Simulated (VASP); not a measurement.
# Ni (Im-3m) in VASP: notebook, part 2 of 2

VASP 6.6.1. The steps go on from the part before.

### 4 Single point, RPBE (11.25 Å³/atom)

This run uses another cell than the first one, of 11.25 Å³/atom.

Contents of INCAR:

```
SYSTEM = Ni
PREC = Accurate
ENCUT = 600
EDIFF = 1E-6
ISMEAR = -1
SIGMA = 0.1
LREAL = .False.
LASPH = .True.
NELM = 120
ALGO = Normal
ISIF = 2
LWAVE = .False.
LCHARG = .True.
GGA = RP
LELF = .True.
LVHAR = .True.
NBANDS = 11
GGA_COMPAT = .False.
```

Contents of KPOINTS:

```
regular mesh
0
Gamma
  18 18 18
  0 0 0
```

Contents of POSCAR:

```
Ni
1.0
   -1.4113966800      1.4113966800      1.4113966800
    1.4113966800     -1.4113966800      1.4113966800
    1.4113966800      1.4113966800     -1.4113966800
Ni
1
Direct
    0.0000000000      0.0000000000      0.0000000000
```

Potentials or basis: VASP PAW PBE potentials, release 64 (Ni).

Run with:

```
cat potpaw_PBE.64/Ni/POTCAR > POTCAR
mpirun -np 1 vasp_std > vasp.out
```

OUTCAR:

```text
SYSTEM = Ni
   PREC = Accurate
   ENCUT = 600
   EDIFF = 1E-6
   ISMEAR = -1
   LREAL = .False.
   LASPH = .True.
   NELM = 120
   ISIF = 2
   GGA = RP

 ion  position               nearest neighbor table
   1  0.000  0.000  0.000-

  LATTYP: Found a body centered cubic cell.
 ALAT       =     2.8227933600

  Lattice vectors:

 A1 = (  -1.4113966800,   1.4113966800,   1.4113966800)
 A2 = (   1.4113966800,  -1.4113966800,   1.4113966800)
 A3 = (   1.4113966800,   1.4113966800,  -1.4113966800)

Analysis of symmetry for initial positions (statically):
=====================================================================
 Subroutine PRICEL returns:
 Original cell was already a primitive cell.

 Routine SETGRP: Setting up the symmetry group for a
 body centered cubic supercell.

 Subroutine GETGRP returns: Found 48 space group operations
 (whereof 48 operations were pure point group operations)
 out of a pool of 48 trial point group operations.

The static configuration has the point symmetry O_h .

Analysis of symmetry for dynamics (positions and initial velocities):
=====================================================================
 Subroutine PRICEL returns:
 Original cell was already a primitive cell.

 Routine SETGRP: Setting up the symmetry group for a
 body centered cubic supercell.

 Subroutine GETGRP returns: Found 48 space group operations
 (whereof 48 operations were pure point group operations)
 out of a pool of 48 trial point group operations.

The dynamic configuration has the point symmetry O_h .

 Subroutine INISYM returns: Found 48 space group operations
 (whereof 48 operations are pure point group operations),
 and found     1 'primitive' translations

----------------------------------------------------------------------------------------

                                     Primitive cell

  volume of cell :      11.2462

  direct lattice vectors                    reciprocal lattice vectors
    -1.411396680  1.411396680  1.411396680     0.000000000  0.354259017  0.354259017
     1.411396680 -1.411396680  1.411396680     0.354259017  0.000000000  0.354259017
     1.411396680  1.411396680 -1.411396680     0.354259017  0.354259017  0.000000000

  length of vectors
     2.444610759  2.444610759  2.444610759     0.500997906  0.500997906  0.500997906

  position of ions in fractional coordinates (direct lattice)
     0.000000000  0.000000000  0.000000000

  ion indices of the primitive-cell ions
   primitive index   ion index
                 1           1

----------------------------------------------------------------------------------------

 KPOINTS: regular mesh

Automatic generation of k-mesh.
 Grid dimensions read from file:
 generate k-points for:   18   18   18

 Generating k-lattice:

  Cartesian coordinates                     Fractional coordinates (reciprocal lattice)
     0.000000000  0.019681056  0.019681056     0.055555556  0.000000000  0.000000000
     0.019681056  0.000000000  0.019681056     0.000000000  0.055555556  0.000000000
     0.019681056  0.019681056  0.000000000     0.000000000  0.000000000  0.055555556

  Length of vectors
     0.027833217  0.027833217  0.027833217

  Shift w.r.t. Gamma in fractional coordinates (k-lattice)
     0.000000000  0.000000000  0.000000000

 Subroutine IBZKPT returns following result:
 ===========================================

 Found    195 irreducible k-points:

 Following reciprocal coordinates:
            Coordinates               Weight
  0.000000  0.000000  0.000000      1.000000
  0.055556  0.000000  0.000000     12.000000
  0.111111  0.000000  0.000000     12.000000
  0.166667  0.000000  0.000000     12.000000
  0.222222  0.000000  0.000000     12.000000
  0.277778  0.000000  0.000000     12.000000
[... 16 lines left out ...]
  0.333333  0.111111  0.000000     48.000000
  0.388889  0.111111  0.000000     48.000000
 [... further k-points ...]
   k-points           NKPTS =    195   k-points in BZ     NKDIM =    195   number of bands    NBANDS=     11
   number of dos      NEDOS =    301   number of ions     NIONS =      1
   total plane-waves  NPLWV =   8000
   dimension x,y,z NGX =    20 NGY =   20 NGZ =   20
   dimension x,y,z NGXF=    40 NGYF=   40 NGZF=   40
   ions per type =               1
   NGX,Y,Z   is equivalent  to a cutoff of  13.60, 13.60, 13.60 a.u.
   NGXF,Y,Z  is equivalent  to a cutoff of  27.20, 27.20, 27.20 a.u.
 SYSTEM =  Ni
   PREC   = accura    normal or accurate (medium, high low for compatibility)
   ISTART =      0    job   : 0-new  1-cont  2-samecut
   ICHARG =      2    charge: 1-file 2-atom 10-const
   ISPIN  =      1    spin polarized calculation?
   LNONCOLLINEAR =      F non collinear calculations
   LSORBIT =      F    spin-orbit coupling
   LASPH  =      T    aspherical Exc in radial PAW
   ENCUT  =  600.0 eV  44.10 Ry    6.64 a.u.   4.88  4.88  4.88*2*pi/ulx,y,z
   NELM   =    120;   NELMIN=  2; NELMDL= -5     # of ELM steps
   EDIFF  = 0.1E-05   stopping-criterion for ELM
   LREAL  =      F    real-space projection
   EDIFFG = 0.1E-04   stopping-criterion for IOM
   NSW    =      0    number of steps for IOM
   IBRION =     -1    ionic relax: 0-MD 1-quasi-New 2-CG
   NFREE  =      0    steps in history (QN), initial steepest desc. (CG)
   ISIF   =      2    stress and relaxation
   ISYM   =      2    0-nonsym 1-usesym 2-fastsym
   POTIM  = 0.5000    time-step for ionic-motion
   TEBEG  =    0.0;   TEEND  =   0.0 temperature during run
   PSTRESS=    0.0 pullay stress
   NELECT =      10.0000    total number of electrons
   NUPDOWN=      -1.0000    fix difference up-down
   EMIN   =  10.00;   EMAX   =-10.00  energy-range for DOS
   EFERMI =   0.00;   METHOD = LEGACY
   ISMEAR =    -1;   SIGMA  =   0.10  broadening in eV -4-tet -1-fermi 0-gaus
   EFERMI_NEDOS =   21; number of points for ismear=-14 and -15
   IALGO  =     38    algorithm
   IMIX   =      4    mixing-type and parameters
     AMIX     =   0.40;   BMIX     =  1.00
     AMIX_MAG =   1.60;   BMIX_MAG =  1.00
  volume/ion in A,a.u.               =      11.25        75.89
  Fermi-wavevector in a.u.,A,eV,Ry     =   1.574245  2.974892 33.718615  2.478248
  Thomas-Fermi vector in A             =   2.675408
   LORBIT       =      0    0 simple, 1 ext, 2 COOP (PROOUT), +10 PAW based schemes
   GGA     = RP    functional components
   LHFCALC =     F    Hartree Fock is set to
   AEXX    =    0.0000 exact exchange contribution
   IVDW    =     0    specifies the selected vdW correction
   LEPSILON=     F    determine dielectric tensor
   LRPA    =     F    only Hartree local field effects (RPA)
 non-spin polarized calculation
  energy-cutoff  :      600.00
  volume of cell :       11.25
 maximum number of plane-waves:       394
   NGX =  9   NGY =  9   NGZ =  9

 number of electron      10.0000000 magnetization

 number of electron       9.9999992 magnetization

 Free energy of the ion-electron system (eV)
  ---------------------------------------------------
  ext. energy  EPLUGINS =         0.00000000
  ---------------------------------------------------
  free energy    TOTEN  =        -4.87476307 eV

  energy without entropy =       -4.80313475  energy(sigma->0) =       -4.83894891

 E-fermi :   8.8743     XC(G=0): -12.9319

 val. band max:        8.8666472081   @ k =  -0.3889   0.3889   0.1667
 cond. band min:       8.8787436996   @ k =  -0.4444  -0.4444   0.3333
 fundamental gap:      0.0120964915
 Fermi energy:         8.8743347259

 k-point     1 :       0.0000    0.0000    0.0000
  band No.  band energies     occupation
      1       0.2772      2.00000
      2       7.0680      2.00000
      3       7.0680      2.00000
      4       7.0680      2.00000
      5       8.3208      1.99214
      6       8.3208      1.99214
      7      34.9503      0.00000
      8      34.9503      0.00000
      9      34.9503      0.00000
     10      39.6529      0.00000
     11      39.6529      0.00000
[... 309 lines left out ...]
 k-point    24 :       0.3889    0.1111    0.0000
  band No.  band energies     occupation
      1       4.8875      2.00000
      2       6.2254      2.00000
      3       7.5914      1.99999
      4       8.2496      1.99614
      5       8.6665      1.77755
      6      10.3679      0.00000
      7      16.2860      0.00000
      8      24.9216      0.00000
      9      28.2283      0.00000
     10      33.9767      0.00000
     11      38.5528      0.00000

 [... further k-points ...]

------------------------ aborting loop because EDIFF is reached ----------------------------------------

  FORCE on cell =-STRESS in cart. coord.  units (eV):
  Direction    XX          YY          ZZ          XY          YZ          ZX
  --------------------------------------------------------------------------------------
  -------------------------------------------------------------------------------------
  Total        0.0053931      0.0053931      0.0053931      0.0000000      0.0000000      0.0000000
  in kB        0.7683138      0.7683138      0.7683138      0.0000000      0.0000000      0.0000000
  external PRESSURE =       0.7683138 kB  Pullay stress =       0.0000000 kB

 VOLUME and BASIS-vectors are now :
 -----------------------------------------------------------------------------
  energy-cutoff  :      600.00
  volume of cell :       11.25
      direct lattice vectors                 reciprocal lattice vectors
    -1.411396680  1.411396680  1.411396680     0.000000000  0.354259017  0.354259017
     1.411396680 -1.411396680  1.411396680     0.354259017  0.000000000  0.354259017
     1.411396680  1.411396680 -1.411396680     0.354259017  0.354259017  0.000000000

 POSITION                                       TOTAL-FORCE (eV/Angst)
 -----------------------------------------------------------------------------------
      0.00000      0.00000      0.00000        -0.000000      0.000000     -0.000000
 -----------------------------------------------------------------------------------
    total drift:                               -0.000000     -0.000000      0.000000

  FREE ENERGIE OF THE ION-ELECTRON SYSTEM (eV)
  ---------------------------------------------------
  free  energy   TOTEN  =        -4.8747630715 eV

  energy  without entropy=       -4.8031347522  energy(sigma->0) =       -4.83894891
```

stdout:

```text
POSCAR found type information on POSCAR Ni
 POSCAR found :  1 types and       1 ions
 scaLAPACK will be used
 -----------------------------------------------------------------------------
|                                                                             |
|                                                                             |
|     You enforced a specific xc type in the INCAR file but a different       |
|     I HOPE YOU KNOW WHAT YOU ARE DOING!                                     |
|                                                                             |
 -----------------------------------------------------------------------------

 LDA part: xc-table for (Slater+PW92), standard interpolation
 POSCAR, INCAR and KPOINTS ok, starting setup
 FFT: planning ... GRIDC
 FFT: planning ... GRID_SOFT
 FFT: planning ... GRID
 WAVECAR not read
 entering main loop
```

Run time: 18 s. Hardware: 1 thread of AMD EPYC 7R13 (Zen 3), shared host; peak memory 0.12 GiB.

What came out:

```
Free energy            : -4.8748 eV
Pressure               : 0.1 GPa
Band gap on the k mesh : zero (bands 5 and 6 overlap by 0.97 eV)
```

Caveat: the PAW data sets were made with another functional, which shifts forces and pressure a little; the run has no spin polarisation.

### 5 Summary

```csv
cell,gap on the mesh (eV),pressure (GPa)
"a = 2.343 Å, angles 109.5°, 1 atom",none,30.6
"a = 2.412 Å, angles 109.5°, 1 atom",none,7.9
"a = 2.445 Å, angles 109.5°, 1 atom",none,0.1
```

Alike in all rows: task single point; level RPBE; potentials or basis VASP PAW PBE potentials, release 64 (Ni); no spin polarisation; k mesh 18 × 18 × 18; cutoff (eV) 600; smearing fermi-dirac 0.1 eV.

Caveats: the PAW data sets were made with another functional, which shifts forces and pressure a little; the run has no spin polarisation; the cell stands under pressure (at least some runs).

Absolute energies hang on the potentials; compare differences alone.
